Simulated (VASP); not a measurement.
Here is a VASP 6.6.1 calculation.

The input INCAR:

```
PREC = Accurate ; ENCUT = 520
EDIFF = 1E-6 ; ISMEAR = 0
SIGMA = 0.1 ; LREAL = False
LASPH = True ; NELM = 80
ALGO = Normal ; ISIF = 2
LWAVE = False ; LCHARG = False
LDIPOL = True ; IDIPOL = 3
DIPOL = 0.5 0.5 0.338 ; GGA = PE
IBRION = 2 ; NSW = 36
EDIFFG = -0.025
```

File KPOINTS:

```
Automatic mesh
0
Gamma
  9 9 1
```

Contents of POSCAR:

```
HPt3
1.0
    2.8071640668      0.0000000000      0.0000000000
    0.0000000000      2.8071640668      0.0000000000
    0.0000000000      0.0000000000     19.3513900635
Pt H
3 1
Selective dynamics
Direct
    0.5000000000      0.5000000000      0.2067034971  F F F
    0.0000000000      0.0000000000      0.3062505493  F F F
    0.5000000000      0.5000000000      0.4057274458  F F F
    1.0000000000      1.0000000000      0.4346659354  F F T
```

Potentials or basis: VASP PAW PBE potentials, release 64 (Pt, H).

Command:

```sh
$ cat potpaw_PBE.64/Pt/POTCAR potpaw_PBE.64/H/POTCAR > POTCAR
$ mpirun -np 1 vasp_std > vasp.out
```

(1) What does it give for the band gap on the k mesh?

(2) What does it give for the energy gained by relaxing?

## Answers

(1) zero (an odd number of electrons rules out a gap without spin polarisation).

(2) 0.2 meV/atom.

Caveat: spin-orbit coupling is left out, which moves the levels of the heavy elements.

Run time: the PBE relaxation behind this (4 atoms in its input) took 2.1 min of wall time on one MPI rank of Intel Xeon Platinum 8259CL (Skylake/Cascade Lake). The host was shared with other jobs.
